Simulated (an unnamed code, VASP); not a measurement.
**One calculation of CaSe, two programs**

```
Ca Se
1.0
     4.03164    0.00000    0.00000
     0.00000    4.03164    0.00000
     0.00000    0.00000   23.80000
Ca Se
1 1
Direct
  0.00000 0.00000 0.29412
  0.50000 0.50000 0.29412
```

Change from the starting cell: species swapped into a sheet of the NaI type.

Alike in both runs: functional PBE; k mesh 4 × 4 × 1; occupations gaussian, width 0.1 eV; no spin polarisation.

The unnamed code relaxed the structure, and its values are those at the end. VASP's run is a single point on that final structure, the one shown.

|  | VASP | unnamed code |
| --- | --- | --- |
| version | VASP 6.6.1 | unnamed code |
| potentials or method | VASP PAW PBE potentials, release 64 (Ca_sv, Se) | scalar-relativistic, plane waves, PAW |
| plane-wave cutoff (eV) | 400 | 420 |
| valence electrons in the cell | 16 | 26 |

|  | VASP | unnamed code | unnamed code less VASP |
| --- | --- | --- | --- |
| gap on the k mesh at the Fermi level (eV) | 2.48 | 2.49 | +0.010 |
| least direct gap on the mesh (eV) | 2.48 | 2.49 | +0.010 |

VASP's potentials hold 16 valence electrons a cell and the unnamed code's 26, so a difference there can come from the potentials and not from the codes. The unnamed code's warnings: slab cell height set.

Time and hardware:

- unnamed code: 20 s of wall time on 1 thread of an Arm Neoverse V1, started by `dft run input.yaml --threads 1 --pin off --max-ram 2048MiB --backend cpu --events-out ev --progress --plain --runs-dir out`.

Each run was timed once on a shared host, so it is rough. The unnamed code's time covers its whole relaxation, of 5 steps. The unnamed code was a development build. These times show the scale of the cost.
